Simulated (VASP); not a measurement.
# AlN (P6_3mc) in VASP: notebook, part 2 of 2

VASP 6.6.1. The steps go on from the part before.

### Step 3. Single point, PBEsol, non-collinear spin, zero start, spin-orbit coupling

Input file INCAR:

```
SYSTEM = AlN
ALGO = Normal
EDIFF = 1E-6
ENCUT = 600
GGA = PS
GGA_COMPAT = .FALSE.
ISIF = 2
ISMEAR = 0
LASPH = .TRUE.
LCHARG = .TRUE.
LNONCOLLINEAR = .TRUE.
LORBIT = 11
LORBMOM = .TRUE.
LREAL = .FALSE.
LSORBIT = .TRUE.
LVHAR = .TRUE.
LWAVE = .FALSE.
MAGMOM = 0 0 0 0 0 0 0 0 0 0 0 0
NBANDS = 30
NELM = 200
PREC = Accurate
SIGMA = 0.01
```

Input file KPOINTS:

```
k-points
0
G
  9 9 4
  0 0 0
```

Input file POSCAR:

```
AlN
1.0
    3.0824492512      0.0000000000      0.0000000000
   -1.5412246256      2.6694793574      0.0000000000
    0.0000000000      0.0000000000      4.9332491007
Al N
2 2
Direct
    0.3333333333      0.6666666667     -0.0000899412
    0.6666666667      0.3333333333      0.4999100588
    0.3333333333      0.6666666667      0.3820899412
    0.6666666667      0.3333333333      0.8820899412
```

Potentials or basis: VASP PAW PBE potentials, release 64 (Al, N).

Launch:

```console
> cat potpaw_PBE.64/Al/POTCAR potpaw_PBE.64/N/POTCAR > POTCAR
> mpirun -np 1 vasp_ncl > vasp.out
```

OUTCAR:

```text
SYSTEM = AlN
   EDIFF = 1E-6
   ENCUT = 600
   GGA = PS
   ISIF = 2
   ISMEAR = 0
   LASPH = .TRUE.
   LNONCOLLINEAR = .TRUE.
   LORBIT = 11
   LREAL = .FALSE.
   LSORBIT = .TRUE.
   NELM = 200
   PREC = Accurate

 ion  position               nearest neighbor table
   1  0.333  0.667  1.000-   4 1.87   4 1.87   4 1.87   3 1.89   2 3.04   2 3.04   2 3.04   2 3.04
                             2 3.04   2 3.04
   2  0.667  0.333  0.500-   3 1.87   3 1.87   3 1.87   4 1.89   1 3.04   1 3.04   1 3.04   1 3.04
                             1 3.04   1 3.04
   3  0.333  0.667  0.382-   2 1.87   2 1.87   2 1.87   1 1.89
   4  0.667  0.333  0.882-   1 1.87   1 1.87   1 1.87   2 1.89

  LATTYP: Found a hexagonal cell.
 ALAT       =     3.0824492512
 C/A-ratio  =     1.6004315720

  Lattice vectors:

 A1 = (   3.0824492512,   0.0000000000,   0.0000000000)
 A2 = (  -1.5412246256,   2.6694793574,   0.0000000000)
 A3 = (   0.0000000000,   0.0000000000,   4.9332491007)

Analysis of symmetry for initial positions (statically):
=====================================================================
 Subroutine PRICEL returns:
 Original cell was already a primitive cell.

 Routine SETGRP: Setting up the symmetry group for a
 hexagonal supercell.

 Subroutine GETGRP returns: Found 12 space group operations
 (whereof  6 operations were pure point group operations)
 out of a pool of 24 trial point group operations.

The static configuration has the point symmetry C_3v.
 The point group associated with its full space group is C_6v.

Analysis of symmetry for dynamics (positions and initial velocities):
=====================================================================
 Subroutine PRICEL returns:
 Original cell was already a primitive cell.

 Routine SETGRP: Setting up the symmetry group for a
 hexagonal supercell.

 Subroutine GETGRP returns: Found 12 space group operations
 (whereof  6 operations were pure point group operations)
 out of a pool of 24 trial point group operations.

The dynamic configuration has the point symmetry C_3v.
[... 971 lines left out ...]
            0.000   0.000

 orbital moment (y)

 # of ion     p       tot
 --------------------------------
  1         0.000   0.000
  2         0.000   0.000
  3        -0.000  -0.000
  4        -0.000  -0.000
 --------------------------------
            0.000   0.000

 orbital moment (z)

 # of ion     p       tot
 --------------------------------
  1         0.000   0.000
  2        -0.000  -0.000
  3         0.000   0.000
  4        -0.000  -0.000
 --------------------------------
           -0.000  -0.000

 Spin-Orbit-Coupling matrix elements

 Ion:    1  E_soc:     -0.0001031
 l=   1
     0.0000000    -0.0000171    -0.0000175
    -0.0000171     0.0000000    -0.0000171
    -0.0000175    -0.0000171     0.0000000
 l=   2
     0.0000000     0.0000000     0.0000000     0.0000000     0.0000000
     0.0000000     0.0000000     0.0000000     0.0000000     0.0000000
     0.0000000     0.0000000     0.0000000     0.0000000     0.0000000
     0.0000000     0.0000000     0.0000000     0.0000000     0.0000000
     0.0000000     0.0000000     0.0000000     0.0000000     0.0000000
 l=   3
     0.0000000     0.0000000     0.0000000     0.0000000     0.0000000     0.0000000     0.0000000
     0.0000000     0.0000000     0.0000000     0.0000000     0.0000000     0.0000000     0.0000000
     0.0000000     0.0000000     0.0000000     0.0000000     0.0000000     0.0000000     0.0000000
     0.0000000     0.0000000     0.0000000     0.0000000     0.0000000     0.0000000     0.0000000
[... 49 lines left out ...]
 l=   2
     0.0000000     0.0000000     0.0000000     0.0000000     0.0000000
     0.0000000     0.0000000     0.0000000     0.0000000     0.0000000
     0.0000000     0.0000000     0.0000000     0.0000000     0.0000000
     0.0000000     0.0000000     0.0000000     0.0000000     0.0000000
     0.0000000     0.0000000     0.0000000     0.0000000     0.0000000
 l=   3
     0.0000000     0.0000000     0.0000000     0.0000000     0.0000000     0.0000000     0.0000000
     0.0000000     0.0000000     0.0000000     0.0000000     0.0000000     0.0000000     0.0000000
     0.0000000     0.0000000     0.0000000     0.0000000     0.0000000     0.0000000     0.0000000
     0.0000000     0.0000000     0.0000000     0.0000000     0.0000000     0.0000000     0.0000000
     0.0000000     0.0000000     0.0000000     0.0000000     0.0000000     0.0000000     0.0000000
     0.0000000     0.0000000     0.0000000     0.0000000     0.0000000     0.0000000     0.0000000
     0.0000000     0.0000000     0.0000000     0.0000000     0.0000000     0.0000000     0.0000000

 total charge

# of ion       s       p       d       tot
------------------------------------------
    1        0.374   0.458   0.000   0.831
    2        0.374   0.458   0.000   0.831
    3        1.217   2.642   0.000   3.859
    4        1.217   2.642   0.000   3.859
--------------------------------------------------
tot          3.180   6.200   0.000   9.380

 magnetization (x)

# of ion       s       p       d       tot
------------------------------------------
    1       -0.000   0.000   0.000  -0.000
    2        0.000   0.000   0.000   0.000
    3       -0.000   0.000   0.000  -0.000
    4        0.000   0.000   0.000   0.000
--------------------------------------------------
tot          0.000   0.000   0.000   0.000

 magnetization (y)

# of ion       s       p       d       tot
------------------------------------------
    1        0.000   0.000   0.000   0.000
    2        0.000   0.000   0.000   0.000
    3        0.000   0.000   0.000   0.000
    4        0.000  -0.000   0.000  -0.000
--------------------------------------------------
tot          0.000   0.000   0.000   0.000

 magnetization (z)

# of ion       s       p       d       tot
------------------------------------------
    1       -0.000   0.000   0.000   0.000
    2       -0.000   0.000   0.000   0.000
    3        0.000  -0.000   0.000  -0.000
    4        0.000   0.000   0.000   0.000
--------------------------------------------------
tot          0.000   0.000   0.000   0.000
```

OSZICAR:

```text
N       E                     dE             d eps       ncg     rms          rms(c)
DAV:   1     0.538171227768E+02    0.53817E+02   -0.78816E+03  2880   0.108E+03
DAV:   2    -0.309066692638E+02   -0.84724E+02   -0.78989E+02  3778   0.230E+02
DAV:   3    -0.358202754017E+02   -0.49136E+01   -0.48834E+01  3920   0.562E+01
DAV:   4    -0.358590318113E+02   -0.38756E-01   -0.38738E-01  3342   0.533E+00
DAV:   5    -0.358595106690E+02   -0.47886E-03   -0.47884E-03  3526   0.583E-01    0.119E+01
DAV:   6    -0.313456290715E+02    0.45139E+01   -0.10744E+01  3572   0.252E+01    0.425E+00
DAV:   7    -0.313276074125E+02    0.18022E-01   -0.68065E-01  3158   0.603E+00    0.291E+00
DAV:   8    -0.312945554649E+02    0.33052E-01   -0.68158E-02  3140   0.245E+00    0.492E-01
DAV:   9    -0.312902484583E+02    0.43070E-02   -0.12226E-02  3732   0.851E-01    0.245E-01
DAV:  10    -0.312905966482E+02   -0.34819E-03   -0.14380E-03  3248   0.258E-01    0.153E-01
DAV:  11    -0.312905082053E+02    0.88443E-04   -0.15520E-04  3508   0.970E-02    0.391E-02
DAV:  12    -0.312905066582E+02    0.15470E-05   -0.67761E-06  3370   0.220E-02    0.208E-02
DAV:  13    -0.312905059247E+02    0.73355E-06   -0.37218E-06  3524   0.164E-02
   1 F= -.31290506E+02 E0= -.31290506E+02  d E =-.166564E-61  mag=    -0.0000    -0.0000    -0.0000
```

Wall time 2.6 min (1 thread of AMD EPYC 7R13 (Zen 3), shared host); peak memory 0.31 GiB.

Results:

```yaml
Free_energy: -31.2905 eV
Pressure: 6.4 GPa
Net_moment: 0.00 μB per cell
Valence_electrons_inside_the_program's_atomic_spheres: Al 0.83; N 3.86
```

Stress tensor (GPa, compression positive):
```
6.57 0.00 0.00
0.00 6.57 0.00
0.00 0.00 5.97
```

Moments on the atoms (μB; x, y, z):
```
Al  0.00 0.00 0.00
Al  0.00 0.00 0.00
N   0.00 0.00 0.00
N   0.00 0.00 0.00
```

Caveat: the cell stands under pressure; the PAW data sets were made with another functional, which shifts forces and pressure a little.
